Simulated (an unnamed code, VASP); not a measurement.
**InP: VASP beside the unnamed code**

```
In P
1.0
     5.87869    0.00000    0.00000
     0.00000    4.15686    0.00000
     0.00000    0.00000   34.70587
In P
10 10
Direct
  0.56074 0.50000 0.24354
  0.98784 0.00000 0.28760
  0.49080 0.50000 0.35124
  0.98938 0.00000 0.40949
  0.49088 0.50000 0.47043
  0.99088 0.00000 0.52957
  0.48937 0.50000 0.59050
  0.99079 0.00000 0.64876
  0.48782 0.50000 0.71240
  0.06071 0.00000 0.75646
  0.76970 0.00000 0.22374
  0.23760 0.50000 0.29107
  0.74283 0.00000 0.34923
  0.23948 0.50000 0.41068
  0.74082 0.00000 0.46972
  0.24081 0.50000 0.53028
  0.73947 0.00000 0.58932
  0.24282 0.50000 0.65077
  0.73758 0.00000 0.70893
  0.26968 0.50000 0.77626
```

Alike in both runs: functional PBEsol; k mesh 4 × 6 × 1; occupations gaussian, width 0.05 eV; no spin polarisation.

The unnamed code relaxed the structure, and its values are those at the end. VASP's run is a single point on that final structure, the one shown.

|  | VASP | unnamed code |
| --- | --- | --- |
| version | VASP 6.6.1 | unnamed code |
| potentials or method | VASP PAW PBE potentials, release 64 (In_d, P) | plane-wave PAW, scalar-relativistic |
| plane-wave cutoff (eV) | 520 | 420 |
| valence electrons in the cell | 180 | 180 |

The unnamed code gave:

* gap on the k mesh at the Fermi level (eV): 0.89
* rms of the force components (eV/Å): 0.004

Estimate VASP's values.

gap on the k mesh at the Fermi level (eV): 0.89; rms of the force components (eV/Å): 0.008.

VASP's potentials were made for PBE, not for PBEsol, and the unnamed code warns of the same on its side.

Time and hardware:

- unnamed code: 229 s of wall time on 4 threads of an Intel Xeon at 2.3 GHz, started by `dft run input.yaml --threads 4 --pin off --max-ram 7168MiB --backend cpu --events-out ev --progress --plain --runs-dir out`.

Each run was timed once on a shared host, so it is rough. The unnamed code's time covers its whole relaxation, of 6 steps. The unnamed code was a development build.
